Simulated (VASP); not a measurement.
Here is a VASP 6.6.1 calculation.

Contents of INCAR:

```
SYSTEM = AsP
ALGO = Normal
EDIFF = 1E-6
ENCUT = 500
GGA_COMPAT = .FALSE.
ISIF = 2
ISMEAR = 0
LASPH = .TRUE.
LCHARG = .FALSE.
LREAL = .FALSE.
LWAVE = .FALSE.
NBANDS = 12
NELM = 120
PREC = Accurate
SIGMA = 0.15
```

Contents of KPOINTS:

```
k-points
0
G
  15 15 15
  0 0 0
```

File POSCAR:

```
AsP
1.0
    1.8426322155      1.0638442056      3.3262746275
   -1.8426322155      1.0638442056      3.3262746275
    0.0000000000     -2.1276884113      3.3262746275
P As
1 1
Direct
    0.7725230000      0.7725230000      0.7725230000
    0.2274770000      0.2274770000      0.2274770000
```

Potentials or basis: VASP PAW LDA potentials, release 64 (P, As).

Launch:

```console
$ cat potpaw_LDA.64/P/POTCAR potpaw_LDA.64/As/POTCAR > POTCAR
$ mpirun -np 1 vasp_std > vasp.out
```

Q: Estimate the pressure.

A: -4.9 GPa.

Q: Predict the largest force.

A: 0.070 eV/Å.

Stress tensor (GPa, compression positive):
```
-5.18  0.00  0.00
 0.00 -5.18  0.00
 0.00  0.00 -4.23
```

Caveat: the cell stands under tension.

The LDA single point behind this (2 atoms in its input) needed 1.9 min of wall time on one MPI rank of Intel Xeon (Emerald Rapids). The host was shared with other jobs, which can slow a run.
